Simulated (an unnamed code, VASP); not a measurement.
GaN: VASP beside the unnamed code

The input POSCAR:

```
GaN
1.0
    0.0000000000      2.1352350000      2.1352350000
    2.1352350000      0.0000000000      2.1352350000
    2.1352350000      2.1352350000      0.0000000000
Ga N
1 1
Direct
   -0.0292707828     -0.0292707828      0.0292707828
    0.5000000000      0.5000000000      0.5000000000
```

Contents of INCAR.step1:

```
SYSTEM = GaN
PREC = Accurate ; ENCUT = 1460
ISMEAR = 0 ; SIGMA = 0.05
LREAL = .False. ; LASPH = .True.
NELM = 120 ; NBANDS = 16
GGA = PE ; ALGO = Normal
EDIFF = 1E-5 ; LWAVE = .True.
LCHARG = .False. ; GGA_COMPAT = .False.
```

Contents of INCAR.step2:

```
SYSTEM = GaN
PREC = Accurate ; ENCUT = 1460
EDIFF = 1E-6 ; ISMEAR = 0
SIGMA = 0.05 ; LREAL = .False.
LASPH = .True. ; NELM = 120
ALGO = Normal ; ISIF = 2
LWAVE = .False. ; LCHARG = .True.
METAGGA = R2SCAN ; LMIXTAU = .True.
LELF = .True. ; LVHAR = .True.
NBANDS = 16 ; ISTART = 1
GGA_COMPAT = .False.
```

File KPOINTS:

```
Automatic mesh
0
Gamma
  12 12 12
  0 0 0
```

Input for the unnamed code:

```yaml
crystal:
  lattice:
    - [0.0, 2.135235, 2.135235]
    - [2.135235, 0.0, 2.135235]
    - [2.135235, 2.135235, 0.0]
  atoms:
    - { symbol: Ga, position: [-0.0292707828, -0.0292707828, 0.0292707828] }
    - { symbol: "N", position: [0.5, 0.5, 0.5] }
basis:
  ecutwfc: 500
kpoints:
  mp_grid: { grid: [12, 12, 12] }
hamiltonian:
  xc: r2scan
scf:
  occupations: { method: gaussian, width: 0.05 }
output:
  forces: true
  stress: true
  eigenvalues: true
```

Change from the starting cell: all Ga atoms moved +0.125 Å, as atom 1 towards its neighbour atom 2 (N) at 2.135 Å.

Alike in both runs: task single point; functional r2SCAN; k mesh 12 × 12 × 12; occupations gaussian, width 0.05 eV; no spin polarisation.

```csv
,VASP,unnamed code
version,VASP 6.6.1,unnamed code
potentials or method,"VASP PAW PBE potentials, release 64 (Ga_d, N_h)","scalar-relativistic, plane waves, PAW"
plane-wave cutoff (eV),1460,500
valence electrons in the cell,18,18
```

```tsv
	VASP	unnamed code	unnamed code less VASP
gap on the k mesh at the Fermi level (eV)	0.90	0.91	+0.019
least direct gap on the mesh (eV)	2.87	2.85	-0.024
pressure (GPa)	-5.8	-6.7	-0.91
traceless stress, the component that is largest in VASP (GPa)	4.66	4.54	-0.124
rms of the force components (eV/Å)	0.194	0.173	-0.0207
```

VASP's potentials were made for PBE, not for r2SCAN. Atom by atom the forces differ by 0.021 eV/Å (rms over components).

Cost of the runs:

- unnamed code: 8.5 s of wall time on 1 thread of an Intel Xeon at 2.7 GHz, started by `dft run input.yaml --threads 1 --pin off --max-ram 2560MiB --backend cpu --events-out ev --progress --plain --runs-dir out`.

Each time is that of a single run on a shared host, so it is rough. A time includes anything else that the run computed. The unnamed code was a development build.
